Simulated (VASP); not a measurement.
Set up this calculation in VASP 6.6.1, as the native input.

| Item | Value |
| --- | --- |
| Task | relaxation of the atoms |
| Functional | PBE |
| Potentials or basis | VASP PAW PBE potentials, release 64 (Zn, S, H) |
| Cutoff | 450 eV |
| k mesh | 1 × 1 × 1, shifted |
| Occupations | fermi-dirac, width 0.01 eV |
| Spin | no spin polarisation |
| Dipole correction | no |
| Further INCAR settings | LREAL = Auto; ALGO = Normal; EDIFF = 1e-07; IBRION = 2; EDIFFG = -0.03; NSW = 100 |

The structure of Zn16HS15 (a cell with a defect) lies in POSCAR:

```
Zn16HS15
1.0
   -5.4436607500      5.4436607500     -5.4436607500
    5.4436607500      5.4436607500      5.4436607500
    5.4436607500     -5.4436607500     -5.4436607500
Zn S H
16 15 1
Direct
    0.0000000000      0.0000000000      0.0000000000
    0.0000000000      0.2500000000      0.7500000000
    0.0000000000      0.5000000000      0.5000000000
    0.0000000000      0.7500000000      0.2500000000
    0.2500000000      0.0000000000      0.7500000000
    0.2500000000      0.2500000000      0.5000000000
    0.2500000000      0.5000000000      0.2500000000
    0.2500000000      0.7500000000      0.0000000000
    0.5000000000      0.0000000000      0.5000000000
    0.5000000000      0.2500000000      0.2500000000
    0.5000000000      0.5000000000      0.0000000000
    0.5000000000      0.7500000000      0.7500000000
    0.7500000000      0.0000000000      0.2500000000
    0.7500000000      0.2500000000      0.0000000000
    0.7500000000      0.5000000000      0.7500000000
    0.7500000000      0.7500000000      0.5000000000
    0.0000000000      0.0000000000      0.7500000000
    0.0000000000      0.2500000000      0.5000000000
    0.0000000000      0.5000000000      0.2500000000
    0.0000000000      0.7500000000      0.0000000000
    0.2500000000      0.0000000000      0.5000000000
    0.2500000000      0.2500000000      0.2500000000
    0.2500000000      0.5000000000      0.0000000000
    0.2500000000      0.7500000000      0.7500000000
    0.5000000000      0.0000000000      0.2500000000
    0.5000000000      0.2500000000      0.0000000000
    0.5000000000      0.5000000000      0.7500000000
    0.7500000000      0.0000000000      0.0000000000
    0.7500000000      0.2500000000      0.7500000000
    0.7500000000      0.5000000000      0.5000000000
    0.7500000000      0.7500000000      0.2500000000
    0.5000000000      0.7500000000      0.5000000000
```

These files were run (other wordings do the same):

INCAR

```
SYSTEM = Zn16HS15
  PREC = Accurate
  ENCUT = 450
  EDIFF = 1E-7
  ISMEAR = -1
  SIGMA = 0.01
  LREAL = Auto
  LASPH = .TRUE.
  NELM = 120
  ALGO = Normal
  ISIF = 2
  LWAVE = .FALSE.
  LCHARG = .FALSE.
  GGA = PE
  IBRION = 2
  NSW = 100
  EDIFFG = -0.03
  GGA_COMPAT = .FALSE.
  NELMIN = 4
```

KPOINTS

```
Automatic mesh
0
Gamma
  1 1 1
  0.25 0.25 0.25
```

Potentials or basis: VASP PAW PBE potentials, release 64 (Zn, S, H).

Run with:

```console
$ cat potpaw_PBE.64/Zn/POTCAR potpaw_PBE.64/S/POTCAR potpaw_PBE.64/H/POTCAR > POTCAR
$ mpirun -np 1 vasp_std > vasp.out
```

It gave:

| Property | Result |
| --- | --- |
| Energy gained by relaxing | 3.0 meV/atom |
| Ionic steps | 7 |
| Pressure after relaxing | -0.5 GPa |
| Largest force after relaxing | 0.020 eV/Å |
| Band gap on the k mesh | zero (an odd number of electrons rules out a gap without spin polarisation) |

Caveat: the k points lie up to 0.82 Å⁻¹ apart, too coarse for converged energies and pressures of a metal; an odd number of electrons without spin polarisation forces a metal; a magnetic or distorted state may lie lower.

Wall time 38 min on 1 thread of AMD EPYC 7R13, on a shared host, peak memory 0.82 GiB.
